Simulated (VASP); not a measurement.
# Si2W (MoSi2 type) (I4/mmm) in VASP: a series of runs

Runs on Si2W (MoSi2 type). Level: PBEsol. Tasks: single point.

All numbers are computed with VASP 6.6.1; they aren't measurements. Logs are shortened: lines on timing, memory, paths and dates and some standing lists are left out, and cuts for length are marked.

### 1 The cell of the first run

Symmetry: I4/mmm, No. 139, tetragonal system. Conventional cell: a = 2.688 Å, b = 2.688 Å, c = 6.878 Å, α = 90.00°, β = 90.00°, γ = 90.00°. W (site symmetry 4/mmm) has 10 Si at 2.24 to 2.26 Å and 4 W at 2.69 Å within 3.0 Å. Within 2.9 Å of Si (site symmetry 4mm) lie 9 Si at 2.19 to 2.69 Å and 5 W at 2.24 to 2.26 Å.

### 2 Single point, PBEsol (8.28 Å³/atom)

INCAR

```
PREC = Accurate
ENCUT = 520
EDIFF = 1E-6
ISMEAR = -1
SIGMA = 0.05
LREAL = F
LASPH = T
NELM = 100
ALGO = Normal
ISIF = 2
LWAVE = F
LCHARG = F
GGA = PS
NBANDS = 18
```

KPOINTS

```
Automatic mesh
0
Gamma
  15 15 15
```

POSCAR

```
Si2W
1.0
   -1.3440263965      1.3440263965      3.4391481888
    1.3440263965     -1.3440263965      3.4391481888
    1.3440263965      1.3440263965     -3.4391481888
W Si
1 2
Direct
    0.0000000000      0.0000000000      0.0000000000
    0.3286739730      0.3286739730      0.0000000000
   -0.3286739730     -0.3286739730      0.0000000000
```

Potentials or basis: VASP PAW PBE potentials, release 64 (W_sv, Si).

On the command line:

```bash
cat potpaw_PBE.64/W_sv/POTCAR potpaw_PBE.64/Si/POTCAR > POTCAR
mpirun -np 1 vasp_std > vasp.out
```

OUTCAR:

```text
PREC = Accurate
   ENCUT = 520
   EDIFF = 1E-6
   ISMEAR = -1
   LREAL = F
   LASPH = T
   NELM = 100
   ISIF = 2
   GGA = PS

 ion  position               nearest neighbor table
   1  0.000  0.000  0.000-   3 2.24   3 2.24   3 2.24   2 2.24   3 2.24   2 2.24   2 2.24   2 2.24
                             2 2.26   3 2.26
   2  0.329  0.329  0.000-   3 2.19   3 2.19   3 2.19   3 2.19   1 2.24   1 2.24   1 2.24   1 2.24
                             1 2.26   3 2.36
   3  0.671  0.671  0.000-   2 2.19   2 2.19   2 2.19   2 2.19   1 2.24   1 2.24   1 2.24   1 2.24
                             1 2.26   2 2.36

  LATTYP: Found a body centered tetragonal cell.
 ALAT       =     2.6880527930
 C/A-ratio  =     2.5588397652

  Lattice vectors:

 A1 = (  -1.3440263965,   1.3440263965,   3.4391481888)
 A2 = (   1.3440263965,  -1.3440263965,   3.4391481888)
 A3 = (   1.3440263965,   1.3440263965,  -3.4391481888)

Analysis of symmetry for initial positions (statically):
=====================================================================
 Subroutine PRICEL returns:
 Original cell was already a primitive cell.

 Routine SETGRP: Setting up the symmetry group for a
 body centered tetragonal supercell.

 Subroutine GETGRP returns: Found 16 space group operations
 (whereof 16 operations were pure point group operations)
 out of a pool of 16 trial point group operations.

The static configuration has the point symmetry D_4h.

Analysis of symmetry for dynamics (positions and initial velocities):
=====================================================================
 Subroutine PRICEL returns:
 Original cell was already a primitive cell.

 Routine SETGRP: Setting up the symmetry group for a
 body centered tetragonal supercell.

 Subroutine GETGRP returns: Found 16 space group operations
 (whereof 16 operations were pure point group operations)
 out of a pool of 16 trial point group operations.

The dynamic configuration has the point symmetry D_4h.

 Subroutine INISYM returns: Found 16 space group operations
 (whereof 16 operations are pure point group operations),
 and found     1 'primitive' translations

----------------------------------------------------------------------------------------

                                     Primitive cell

  volume of cell :      24.8500

  direct lattice vectors                    reciprocal lattice vectors
    -1.344026397  1.344026397  3.439148189     0.000000000  0.372016503  0.145384837
     1.344026397 -1.344026397  3.439148189     0.372016503  0.000000000  0.145384837
     1.344026397  1.344026397 -3.439148189     0.372016503  0.372016503  0.000000000

  length of vectors
     3.929447057  3.929447057  3.929447057     0.399415860  0.399415860  0.526110784

  position of ions in fractional coordinates (direct lattice)
     0.000000000  0.000000000  0.000000000
     0.328673973  0.328673973  0.000000000
     0.671326027  0.671326027  0.000000000

  ion indices of the primitive-cell ions
   primitive index   ion index
                 1           1
                 2           2
                 3           3

----------------------------------------------------------------------------------------

 KPOINTS: Automatic mesh

Automatic generation of k-mesh.
 Grid dimensions read from file:
 generate k-points for:   15   15   15

 Generating k-lattice:

  Cartesian coordinates                     Fractional coordinates (reciprocal lattice)
     0.000000000  0.024801100  0.009692322     0.066666667 -0.000000000  0.000000000
     0.024801100  0.000000000  0.009692322    -0.000000000  0.066666667  0.000000000
     0.024801100  0.024801100  0.000000000     0.000000000  0.000000000  0.066666667

  Length of vectors
     0.026627724  0.026627724  0.035074052

  Shift w.r.t. Gamma in fractional coordinates (k-lattice)
     0.000000000  0.000000000  0.000000000

 Subroutine IBZKPT returns following result:
 ===========================================

 Found    288 irreducible k-points:

 Following reciprocal coordinates:
            Coordinates               Weight
  0.000000  0.000000  0.000000      1.000000
  0.066667 -0.000000  0.000000      8.000000
  0.133333 -0.000000  0.000000      8.000000
  0.200000  0.000000  0.000000      8.000000
  0.266667 -0.000000  0.000000      8.000000
  0.333333  0.000000 -0.000000      8.000000
[... 16 lines left out ...]
  0.133333  0.133333  0.000000      8.000000
  0.200000  0.133333 -0.000000     16.000000
 [... further k-points ...]
   k-points           NKPTS =    288   k-points in BZ     NKDIM =    288   number of bands    NBANDS=     18
   number of dos      NEDOS =    301   number of ions     NIONS =      3
   total plane-waves  NPLWV =  27000
   dimension x,y,z NGX =    30 NGY =   30 NGZ =   30
   dimension x,y,z NGXF=    60 NGYF=   60 NGZF=   60
   ions per type =               1   2
   NGX,Y,Z   is equivalent  to a cutoff of  12.69, 12.69, 12.69 a.u.
   NGXF,Y,Z  is equivalent  to a cutoff of  25.38, 25.38, 25.38 a.u.
 SYSTEM =  unknown system
   PREC   = accura    normal or accurate (medium, high low for compatibility)
   ISTART =      0    job   : 0-new  1-cont  2-samecut
   ICHARG =      2    charge: 1-file 2-atom 10-const
   ISPIN  =      1    spin polarized calculation?
   LNONCOLLINEAR =      F non collinear calculations
   LSORBIT =      F    spin-orbit coupling
   LASPH  =      T    aspherical Exc in radial PAW
   ENCUT  =  520.0 eV  38.22 Ry    6.18 a.u.   7.31  7.31  7.31*2*pi/ulx,y,z
   NELM   =    100;   NELMIN=  2; NELMDL= -5     # of ELM steps
   EDIFF  = 0.1E-05   stopping-criterion for ELM
   LREAL  =      F    real-space projection
   EDIFFG = 0.1E-04   stopping-criterion for IOM
   NSW    =      0    number of steps for IOM
   IBRION =     -1    ionic relax: 0-MD 1-quasi-New 2-CG
   NFREE  =      0    steps in history (QN), initial steepest desc. (CG)
   ISIF   =      2    stress and relaxation
   ISYM   =      2    0-nonsym 1-usesym 2-fastsym
   POTIM  = 0.5000    time-step for ionic-motion
   TEBEG  =    0.0;   TEEND  =   0.0 temperature during run
   PSTRESS=    0.0 pullay stress
   NELECT =      22.0000    total number of electrons
   NUPDOWN=      -1.0000    fix difference up-down
   EMIN   =  10.00;   EMAX   =-10.00  energy-range for DOS
   EFERMI =   0.00;   METHOD = LEGACY
   ISMEAR =    -1;   SIGMA  =   0.05  broadening in eV -4-tet -1-fermi 0-gaus
   EFERMI_NEDOS =   21; number of points for ismear=-14 and -15
   IALGO  =     38    algorithm
   IMIX   =      4    mixing-type and parameters
     AMIX     =   0.40;   BMIX     =  1.00
     AMIX_MAG =   1.60;   BMIX_MAG =  1.00
  volume/ion in A,a.u.               =       8.28        55.90
  Fermi-wavevector in a.u.,A,eV,Ry     =   1.571955  2.970565 33.620594  2.471044
  Thomas-Fermi vector in A             =   2.673462
   LORBIT       =      0    0 simple, 1 ext, 2 COOP (PROOUT), +10 PAW based schemes
   GGA     = PS    functional components
   LHFCALC =     F    Hartree Fock is set to
   AEXX    =    0.0000 exact exchange contribution
   IVDW    =     0    specifies the selected vdW correction
   LEPSILON=     F    determine dielectric tensor
   LRPA    =     F    only Hartree local field effects (RPA)
 non-spin polarized calculation
  energy-cutoff  :      520.00
  volume of cell :       24.85
 maximum number of plane-waves:       689
 NGX is ok and might be reduce to    30

 number of electron      22.0000000 magnetization

 Free energy of the ion-electron system (eV)
  ---------------------------------------------------
  ext. energy  EPLUGINS =         0.00000000
  ---------------------------------------------------
  free energy    TOTEN  =       -17.07011324 eV

  energy without entropy =      -17.06804769  energy(sigma->0) =      -17.06908047

 E-fermi :  20.2589     XC(G=0): -15.1048

 val. band max:       20.2519162063   @ k =  -0.0667   0.0667   0.0667
 cond. band min:      20.2644541852   @ k =   0.1333  -0.0000   0.0000
 fundamental gap:      0.0125379789
 Fermi energy:        20.2589056214

 k-point     1 :       0.0000    0.0000    0.0000
  band No.  band energies     occupation
      1     -52.7199      2.00000
      2     -17.9017      2.00000
      3     -17.0731      2.00000
      4     -17.0731      2.00000
      5       1.6774      2.00000
      6       9.7170      2.00000
[... 10 lines left out ...]
     17      29.2225      0.00000
     18      29.2225      0.00000

 k-point     2 :       0.0667   -0.0000    0.0000
  band No.  band energies     occupation
      1     -52.7157      2.00000
      2     -17.8963      2.00000
      3     -17.1426      2.00000
      4     -17.0669      2.00000
      5       1.8180      2.00000
      6       9.8247      2.00000
[... 10 lines left out ...]
     17      29.2801      0.00000
     18      29.5513      0.00000

 k-point     3 :       0.1333   -0.0000    0.0000
  band No.  band energies     occupation
      1     -52.7038      2.00000
      2     -17.8809      2.00000
      3     -17.3351      2.00000
      4     -17.0492      2.00000
      5       2.2261      2.00000
      6      10.1180      2.00000
[... 10 lines left out ...]
     17      29.8030      0.00000
     18      30.1282      0.00000

 k-point     4 :       0.2000    0.0000    0.0000
  band No.  band energies     occupation
      1     -52.6862      2.00000
      2     -17.8585      2.00000
      3     -17.6083      2.00000
      4     -17.0230      2.00000
      5       2.8646      2.00000
      6      10.4831      2.00000
[... 375 lines left out ...]
      4     -17.1285      2.00000
      5       1.9146      2.00000
      6       9.9799      2.00000
[... 10 lines left out ...]
     17      29.1150      0.00000
     18      29.9239      0.00000

 k-point    23 :       0.1333    0.1333    0.0000
  band No.  band energies     occupation
      1     -52.6876      2.00000
      2     -17.8715      2.00000
      3     -17.3306      2.00000
      4     -17.2844      2.00000
      5       2.9041      2.00000
      6      10.2468      2.00000
[... 10 lines left out ...]
     17      29.8406      0.00000
     18      29.9598      0.00000

 k-point    24 :       0.2000    0.1333   -0.0000
  band No.  band energies     occupation
      1     -52.6702      2.00000
      2     -17.8515      2.00000
      3     -17.5790      2.00000
      4     -17.2746      2.00000
      5       3.5698      2.00000
      6      10.4223      2.00000
[... 10 lines left out ...]
     17      29.8040      0.00000
     18      31.0583      0.00000

 [... further k-points ...]

------------------------ aborting loop because EDIFF is reached ----------------------------------------

  FORCE on cell =-STRESS in cart. coord.  units (eV):
  Direction    XX          YY          ZZ          XY          YZ          ZX
  --------------------------------------------------------------------------------------
  -------------------------------------------------------------------------------------
  Total       46.7036860     46.7036860     46.6752946      0.0000000     -0.0000000      0.0000000
  in kB     3011.1699165   3011.1699165   3009.3394095      0.0000000     -0.0000000      0.0000000
  external PRESSURE =    3010.5597475 kB  Pullay stress =       0.0000000 kB

 VOLUME and BASIS-vectors are now :
 -----------------------------------------------------------------------------
  energy-cutoff  :      520.00
  volume of cell :       24.85
      direct lattice vectors                 reciprocal lattice vectors
    -1.344026397  1.344026397  3.439148189     0.000000000  0.372016503  0.145384837
     1.344026397 -1.344026397  3.439148189     0.372016503  0.000000000  0.145384837
     1.344026397  1.344026397 -3.439148189     0.372016503  0.372016503  0.000000000

 POSITION                                       TOTAL-FORCE (eV/Angst)
 -----------------------------------------------------------------------------------
      0.00000      0.00000      0.00000         0.000000      0.000000     -0.000000
      0.00000      0.00000      2.26072         0.000000      0.000000     -0.031121
      0.00000      0.00000      4.61758        -0.000000     -0.000000      0.031121
 -----------------------------------------------------------------------------------
    total drift:                               -0.000000     -0.000000      0.000000

  FREE ENERGIE OF THE ION-ELECTRON SYSTEM (eV)
  ---------------------------------------------------
  free  energy   TOTEN  =       -17.0701132441 eV

  energy  without entropy=      -17.0680476949  energy(sigma->0) =      -17.06908047
```

It took 91 s on 1 thread of AMD EPYC 9R45 (Zen 5), shared host; peak memory 0.24 GiB.

What came out:

| Quantity | Value |
| --- | --- |
| Free energy | -17.0701 eV |
| Pressure | 301.1 GPa |
| Largest force | 0.031 eV/Å |
| Band gap on the k mesh | zero (bands 11 and 12 overlap by 2.69 eV) |

Forces in eV/Å, atoms in the order of the input:
```
W    0.000  0.000  0.000
Si   0.000  0.000 -0.031
Si   0.000  0.000  0.031
```

Caveat: the cell stands under pressure; the PAW data sets were made with another functional, which shifts forces and pressure a little; spin-orbit coupling is left out, which moves the levels of the heavy elements.

### 3 Single point, PBEsol (9.62 Å³/atom)

This run uses another cell than the first one, of 9.62 Å³/atom.

INCAR

```
ALGO     = Normal         # electronic algorithm
EDIFF    = 1E-6           # SCF threshold, eV
ENCUT    = 520            # plane-wave cutoff, eV
GGA      = PS             # functional
ISIF     = 2              # what is computed and relaxed
ISMEAR   = -1             # smearing method
LASPH    = True           # aspherical terms in the spheres
LCHARG   = True           # write CHGCAR
LELF     = True           # ELF
LREAL    = False          # projectors in reciprocal space
LVHAR    = True         
LWAVE    = False          # write WAVECAR
NBANDS   = 18             # bands
NELM     = 60             # most SCF steps
PREC     = Accurate       # precision mode
SIGMA    = 0.05           # smearing width, eV
```

KPOINTS

```
k-points
0
Gamma
  15 15 15
```

POSCAR

```
Si2W
1.0
   -1.4213457518      1.4213457518      3.5711477714
    1.4213457518     -1.4213457518      3.5711477714
    1.4213457518      1.4213457518     -3.5711477714
W Si
1 2
Direct
    0.0000000000      0.0000000000      0.0000000000
    0.3303156725      0.3303156725      0.0000000000
   -0.3303156725     -0.3303156725      0.0000000000
```

Potentials or basis: VASP PAW PBE potentials, release 64 (W_sv, Si).

On the command line:

```bash
cat potpaw_PBE.64/W_sv/POTCAR potpaw_PBE.64/Si/POTCAR > POTCAR
mpirun -np 1 vasp_std > vasp.out
```

Run time: 96 s. Hardware: 1 thread of AMD EPYC 9R45 (Zen 5), shared host; peak memory 0.25 GiB.

Results (log left out):

| Item | Value |
| --- | --- |
| Free energy | -22.5719 eV |
| Pressure | 153.4 GPa |
| Largest force | 0.017 eV/Å |
| Band gap on the k mesh | zero (bands 11 and 12 overlap by 2.06 eV) |

Forces on the atoms (eV/Å):
```
W    0.000  0.000  0.000
Si   0.000  0.000 -0.017
Si   0.000  0.000  0.017
```

Stress tensor (GPa, compression positive):
```
153.45   0.00   0.00
  0.00 153.45   0.00
  0.00   0.00 153.33
```

Levels at points of the mesh, in eV from the Fermi level:
```csv
k point,band 8,band 9,band 10,band 11,band 12,band 13,band 14,band 15
"(0.00, 0.00, 0.00)",-3.81,-3.81,-3.62,1.26,1.26,4.85,4.85,5.43
```

Caveat: the cell stands under pressure; the PAW data sets were made with another functional, which shifts forces and pressure a little; spin-orbit coupling is left out, which moves the levels of the heavy elements.

### 4 Single point, PBEsol (11.76 Å³/atom)

This run uses another cell than the first one, of 11.76 Å³/atom.

INCAR

```
SYSTEM = Si2W
PREC = Accurate
ENCUT = 520
EDIFF = 1E-6
ISMEAR = -1
SIGMA = 0.05
LREAL = .False.
LASPH = .True.
NELM = 100
ALGO = Normal
ISIF = 2
LWAVE = .False.
LCHARG = .False.
GGA = PS
NBANDS = 18
```

KPOINTS

```
regular mesh
0
Gamma
  15 15 15
  0 0 0
```

POSCAR

```
Si2W
1.0
   -1.5291697356      1.5291697356      3.7709092459
    1.5291697356     -1.5291697356      3.7709092459
    1.5291697356      1.5291697356     -3.7709092459
W Si
1 2
Direct
    0.0000000000      0.0000000000      0.0000000000
    0.3326049214      0.3326049214      0.0000000000
   -0.3326049214     -0.3326049214      0.0000000000
```

On the command line:

```bash
cat potpaw_PBE.64/W_sv/POTCAR potpaw_PBE.64/Si/POTCAR > POTCAR
mpirun -np 1 vasp_std > vasp.out
```

It took 96 s on 1 thread of AMD EPYC 9R45 (Zen 5), shared host; peak memory 0.28 GiB.

The run converged. Its results:

| Quantity | Value |
| --- | --- |
| Free energy | -26.1026 eV |
| Pressure | 39.6 GPa |
| Largest force | 0.008 eV/Å |
| Band gap on the k mesh | zero (bands 11 and 12 overlap by 1.60 eV) |

Forces in eV/Å, atoms in the order of the input:
```
W    0.000  0.000  0.000
Si   0.000  0.000 -0.008
Si   0.000  0.000  0.008
```

Stress tensor (GPa, compression positive):
```
39.60  0.00  0.00
 0.00 39.60  0.00
 0.00  0.00 39.52
```

Levels at points of the mesh, in eV from the Fermi level:
```csv
k point,band 9,band 10,band 11,band 12,band 13,band 14
"(0.00, 0.00, 0.00)",-3.25,-3.25,0.83,2.28,3.69,3.70
```

Caveat: the cell stands under pressure; the PAW data sets were made with another functional, which shifts forces and pressure a little; spin-orbit coupling is left out, which moves the levels of the heavy elements.

(Continued in part 2 of 2.)

The gap in the log of VASP goes by the Fermi energy; the results here count the filled bands.